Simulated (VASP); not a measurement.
# Al (Im-3m) in VASP: a series of runs, part 2 of 2

VASP 6.6.1. The steps go on from the part before.

**4. Relaxation of cell and atoms, PBEsol**

This run uses another cell than the first one, of 16.18 Å³/atom.

File INCAR:

```
SYSTEM = Al
PREC = Accurate
ENCUT = 500
EDIFF = 1E-7
ISMEAR = -1
SIGMA = 0.05
LREAL = .False.
LASPH = .True.
NELM = 120
ALGO = Normal
ISIF = 3
LWAVE = .False.
LCHARG = .False.
GGA = PS
IBRION = 2
NSW = 60
EDIFFG = -0.005
GGA_COMPAT = .False.
NELMIN = 4
```

File KPOINTS:

```
Automatic mesh
0
Gamma
  17 17 17
  0 0 0
```

File POSCAR:

```
Al
1.0
   -1.5932331401      1.5932331401      1.5932331401
    1.5932331401     -1.5932331401      1.5932331401
    1.5932331401      1.5932331401     -1.5932331401
Al
1
Direct
    0.0000000000      0.0000000000      0.0000000000
```

Potentials or basis: VASP PAW PBE potentials, release 64 (Al).

Run with:

```bash
> cat potpaw_PBE.64/Al/POTCAR > POTCAR
> mpirun -np 1 vasp_std > vasp.out
```

OUTCAR:

```text
SYSTEM = Al
   PREC = Accurate
   ENCUT = 500
   EDIFF = 1E-7
   ISMEAR = -1
   LREAL = .False.
   LASPH = .True.
   NELM = 120
   ISIF = 3
   GGA = PS
   IBRION = 2
   NSW = 60
   EDIFFG = -0.005
   NELMIN = 4

 ion  position               nearest neighbor table
   1  0.000  0.000  0.000-

  LATTYP: Found a body centered cubic cell.
 ALAT       =     3.1864662802

  Lattice vectors:

 A1 = (  -1.5932331401,   1.5932331401,   1.5932331401)
 A2 = (   1.5932331401,  -1.5932331401,   1.5932331401)
 A3 = (   1.5932331401,   1.5932331401,  -1.5932331401)

Analysis of symmetry for initial positions (statically):
=====================================================================
 Subroutine PRICEL returns:
 Original cell was already a primitive cell.

 Routine SETGRP: Setting up the symmetry group for a
 body centered cubic supercell.

 Subroutine GETGRP returns: Found 48 space group operations
 (whereof 48 operations were pure point group operations)
 out of a pool of 48 trial point group operations.

The static configuration has the point symmetry O_h .

Analysis of symmetry for dynamics (positions and initial velocities):
=====================================================================
 Subroutine PRICEL returns:
 Original cell was already a primitive cell.

 Routine SETGRP: Setting up the symmetry group for a
 body centered cubic supercell.

 Subroutine GETGRP returns: Found 48 space group operations
 (whereof 48 operations were pure point group operations)
 out of a pool of 48 trial point group operations.

The dynamic configuration has the point symmetry O_h .

 Subroutine INISYM returns: Found 48 space group operations
 (whereof 48 operations are pure point group operations),
 and found     1 'primitive' translations

[... 120 lines left out ...]
   IVDW    =     0    specifies the selected vdW correction
   LEPSILON=     F    determine dielectric tensor
   LRPA    =     F    only Hartree local field effects (RPA)
 conjugate gradient relaxation of ions
 non-spin polarized calculation
  energy-cutoff  :      500.00
  volume of cell :       16.18
 maximum number of plane-waves:       422
   NGX =  9   NGY =  9   NGZ =  9

--------------------------------------- Ionic step        1  -------------------------------------------

 number of electron       3.0000000 magnetization

 Free energy of the ion-electron system (eV)
  ---------------------------------------------------
  ext. energy  EPLUGINS =         0.00000000
  ---------------------------------------------------
  free energy    TOTEN  =        -3.99153859 eV

  energy without entropy =       -3.98716709  energy(sigma->0) =       -3.98935284

------------------------ aborting loop because EDIFF is reached ----------------------------------------

  FORCE on cell =-STRESS in cart. coord.  units (eV):
  Direction    XX          YY          ZZ          XY          YZ          ZX
  --------------------------------------------------------------------------------------
  -------------------------------------------------------------------------------------
  Total        0.1829755      0.1829755      0.1829755     -0.0000000     -0.0000000      0.0000000
  in kB       18.1219799     18.1219799     18.1219799     -0.0000000     -0.0000000      0.0000000
  external PRESSURE =      18.1219799 kB  Pullay stress =       0.0000000 kB
[... 57 lines left out ...]
--------------------------------------- Ionic step        3  -------------------------------------------

 number of electron       3.0000000 magnetization

 Free energy of the ion-electron system (eV)
  ---------------------------------------------------
  ext. energy  EPLUGINS =         0.00000000
  ---------------------------------------------------
  free energy    TOTEN  =        -3.99365090 eV

  energy without entropy =       -3.98917208  energy(sigma->0) =       -3.99141149

 E-fermi :   7.9319     XC(G=0): -10.2478

 val. band max:        7.9206907938   @ k =  -0.4118   0.4118   0.2353
 cond. band min:       7.9510762050   @ k =  -0.3529  -0.4118   0.0588
 fundamental gap:      0.0303854112
 Fermi energy:         7.9318961298

 k-point     1 :       0.0000    0.0000    0.0000
  band No.  band energies     occupation
      1      -3.1877      2.00000
      2      21.1348      0.00000
      3      21.1348      0.00000
      4      21.1348      0.00000
      5      22.5397      0.00000
[... 177 lines left out ...]
 k-point    24 :       0.1765    0.1765    0.0000
  band No.  band energies     occupation
      1      -0.5296      2.00000
      2      11.9639      0.00000
      3      12.5148      0.00000
      4      16.7754      0.00000
      5      21.5089      0.00000

 [... further k-points ...]

------------------------ aborting loop because EDIFF is reached ----------------------------------------

  FORCE on cell =-STRESS in cart. coord.  units (eV):
  Direction    XX          YY          ZZ          XY          YZ          ZX
  --------------------------------------------------------------------------------------
  -------------------------------------------------------------------------------------
  Total        0.0002258      0.0002258      0.0002258      0.0000000      0.0000000      0.0000000
  in kB        0.0218486      0.0218486      0.0218486      0.0000000      0.0000000      0.0000000
  external PRESSURE =       0.0218486 kB  Pullay stress =       0.0000000 kB
[... 16 lines left out ...]
  FREE ENERGIE OF THE ION-ELECTRON SYSTEM (eV)
  ---------------------------------------------------
  free  energy   TOTEN  =        -3.9936509037 eV

  energy  without entropy=       -3.9891720833  energy(sigma->0) =       -3.99141149

 reached required accuracy - stopping structural energy minimisation
```

CONTCAR:

```text
Al
   1.00000000000000
    -1.6056650978699103    1.6056650978699103    1.6056650978699103
     1.6056650978699103   -1.6056650978699103    1.6056650978699103
     1.6056650978699103    1.6056650978699103   -1.6056650978699103
  Al
     1
Direct
     0.0000000000000000    0.0000000000000000    0.0000000000000000

  0.00000000E+00  0.00000000E+00  0.00000000E+00
```

It took 11 s on 1 thread of Intel Xeon (Emerald Rapids), shared host; peak memory 0.13 GiB.

Results:

- Free energy: -3.9937 eV
- Relaxed volume: 16.56 Å³/atom
- Relaxed cell: a = 2.781 Å, b = 2.781 Å, c = 2.781 Å, α = 109.47°, β = 109.47°, γ = 109.47°
- Space group after relaxing (to 0.1 Å): Im-3m (No. 229)
- Energy gained by relaxing: 2.1 meV/atom
- Ionic steps: 3
- Pressure after relaxing: 0.0 GPa
- Band gap on the k mesh: zero (an odd number of electrons rules out a gap without spin polarisation)

Step by step:
| step | energy change (eV) | largest force (eV/Å) | pressure (GPa) | volume (Å³) |
| --- | --- | --- | --- | --- |
| 1 | 0.0000 | 0.0000 | 1.81 | 16.18 |
| 2 | -0.0021 | 0.0000 | -0.22 | 16.61 |
| 3 | -0.0021 | 0.0000 | 0.00 | 16.56 |

Final structure:
```
CELL_PARAMETERS angstrom
-1.60567 1.60567 1.60567
1.60567 -1.60567 1.60567
1.60567 1.60567 -1.60567
ATOMIC_POSITIONS crystal
Al 0.00000 0.00000 0.00000
```

Levels at points of the mesh, in eV from the Fermi level:
| k point | band 1 | band 2 | band 3 | band 4 | band 5 |
| --- | --- | --- | --- | --- | --- |
| (0.00, 0.00, 0.00) | -11.12 | 13.20 | 13.20 | 13.20 | 14.61 |

Caveat: the PAW data sets were made with another functional, which shifts forces and pressure a little.

**5. Single point, PBEsol+D3(BJ)**

File INCAR:

```
ALGO = Normal
EDIFF = 1E-6
ENCUT = 500
GGA = PS
GGA_COMPAT = F
ISIF = 2
ISMEAR = -1
IVDW = 12
LASPH = T
LCHARG = F
LREAL = F
LWAVE = F
NBANDS = 8
NELM = 120
PREC = Accurate
SIGMA = 0.05
```

File KPOINTS:

```
k-points
0
Gamma
  17 17 17
```

File POSCAR:

```
Al
1.0
   -1.6051553710      1.6051553710      1.6051553710
    1.6051553710     -1.6051553710      1.6051553710
    1.6051553710      1.6051553710     -1.6051553710
Al
1
Direct
    0.0000000000      0.0000000000      0.0000000000
```

Run with:

```bash
> cat potpaw_PBE.64/Al/POTCAR > POTCAR
> mpirun -np 1 vasp_std > vasp.out
```

Run time: 7.9 s. Hardware: 1 thread of Intel Xeon 8481C, shared host; peak memory 0.14 GiB.

It converged, with:

- Free energy: -4.3105 eV
- Pressure: -3.1 GPa
- Band gap on the k mesh: zero (an odd number of electrons rules out a gap without spin polarisation)
- Dispersion energy per atom: -0.317 eV

Levels at points of the mesh, in eV from the Fermi level:
```tsv
k point	band 1	band 2	band 3	band 4	band 5
(0.00, 0.00, 0.00)	-11.13	13.21	13.21	13.21	14.62
```

Caveat: the cell stands under tension; the PAW data sets were made with another functional, which shifts forces and pressure a little.

**6. The runs side by side**

| task | level | cell | smearing | gap on the mesh (eV) | pressure (GPa) |
| --- | --- | --- | --- | --- | --- |
| single point | revPBE | a = 2.780 Å, angles 109.5°, 1 atom | fermi-dirac 0.05 eV | none | 2.4 |
| single point | revPBE+D4 | a = 2.207 Å, angles 109.5°, 1 atom | tetrahedron | none | 204.6 |
| relaxation of cell and atoms | PBEsol | relaxed from a = 2.760 Å, angles 109.5°, 1 atom | fermi-dirac 0.05 eV | none | 0.0 |
| single point | PBEsol+D3(BJ) | a = 2.780 Å, angles 109.5°, 1 atom | fermi-dirac 0.05 eV | none | -3.1 |

Alike in all rows: potentials or basis VASP PAW PBE potentials, release 64 (Al); no spin polarisation; k mesh 17 × 17 × 17; cutoff (eV) 500.

Caveats: the PAW data sets were made with another functional, which shifts forces and pressure a little; the cell stands under pressure (at least some runs); the dispersion term is far too large for a dense solid, which distorts pressure and volume (at least some runs); tetrahedron occupations give inexact forces and stress in metals (at least some runs); the cell stands under tension (at least some runs).

Absolute energies hang on the potentials; compare differences alone.

The gap in the log of VASP goes by the Fermi energy; the results here count the filled bands.